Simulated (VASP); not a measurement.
A run of VASP 6.6.1 is set up as follows.

File POSCAR:

```
GaN
1.0
    4.5070012150      0.0000000000      0.0000000000
    0.0000000000      2.2535006075     -2.2535006075
    0.0000000000      7.4676086037      7.4676086037
Ga N
6 6
Direct
    0.0000000000      0.0000000000      0.8298525438
    0.5000000000      0.5000000000      0.0754274235
    0.0000000000      0.0000000000      0.2263124476
    0.5000000000      0.5000000000      0.3771974716
    0.0000000000      0.0000000000      0.5280824957
    0.5000000000      0.5000000000      0.6789675197
    0.7500000000      0.0000000000      0.3771974716
    0.2500000000      0.5000000000      0.5280824957
    0.7500000000      0.0000000000      0.6789675197
    0.2500000000      0.5000000000      0.8298525438
    0.7500000000      0.0000000000      0.0754274235
    0.2500000000      0.5000000000      0.2263124476
```

INCAR.step1

```
SYSTEM = GaN
PREC = Accurate ; ENCUT = 520
ISMEAR = 0 ; SIGMA = 0.05
LREAL = .False. ; LASPH = .True.
NELM = 80 ; NBANDS = 66
GGA = PE ; ALGO = Normal
EDIFF = 1E-4 ; LWAVE = .True.
LCHARG = .False.
```

Contents of INCAR.step2:

```
SYSTEM = GaN
PREC = Accurate ; ENCUT = 520
EDIFF = 1E-6 ; ISMEAR = 0
SIGMA = 0.05 ; LREAL = .False.
LASPH = .True. ; NELM = 80
ALGO = Normal ; ISIF = 2
LWAVE = .False. ; LCHARG = .False.
METAGGA = R2SCAN ; LMIXTAU = .True.
NBANDS = 66 ; ISTART = 1
```

The input KPOINTS:

```
Automatic mesh
0
Gamma
  6 8 3
  0 0 0
```

Potentials or basis: VASP PAW PBE potentials, release 64 (Ga_d, N).

Command:

```console
$ cat potpaw_PBE.64/Ga_d/POTCAR potpaw_PBE.64/N/POTCAR > POTCAR
$ cp INCAR.step1 INCAR
$ mpirun -np 1 vasp_std > vasp.out
$ cp INCAR.step2 INCAR
$ mpirun -np 1 vasp_std > vasp.out
```

Problem. What does it give for the band gap on the k mesh?

Solution. 1.29 eV.

Problem. Predict the pressure.

Solution. -5.4 GPa.

Problem. What does it give for the largest force?

Solution. 1.592 eV/Å.

Forces in eV/Å, atoms in the order of the input:
```
Ga   1.421  0.271  0.271
Ga   1.421 -0.271 -0.271
Ga  -0.221 -0.399 -0.399
Ga   0.134  0.011  0.011
Ga   0.134 -0.011 -0.011
Ga  -0.221  0.399  0.399
N   -0.040  0.152  0.152
N   -0.040 -0.152 -0.152
N   -0.381  0.269  0.269
N   -0.912  0.923  0.923
N   -0.912 -0.923 -0.923
N   -0.381 -0.269 -0.269
```

Caveat: the cell differs from its parent crystal (the distance across one plane changed); the cell stands under tension; the PAW data sets were made with another functional, which shifts forces and pressure a little.

Cost: the r2SCAN single point behind this (12 atoms in its input) took 34 min of wall time on one MPI rank of Intel Xeon 8259CL. The host was shared with other jobs, which can slow a run.
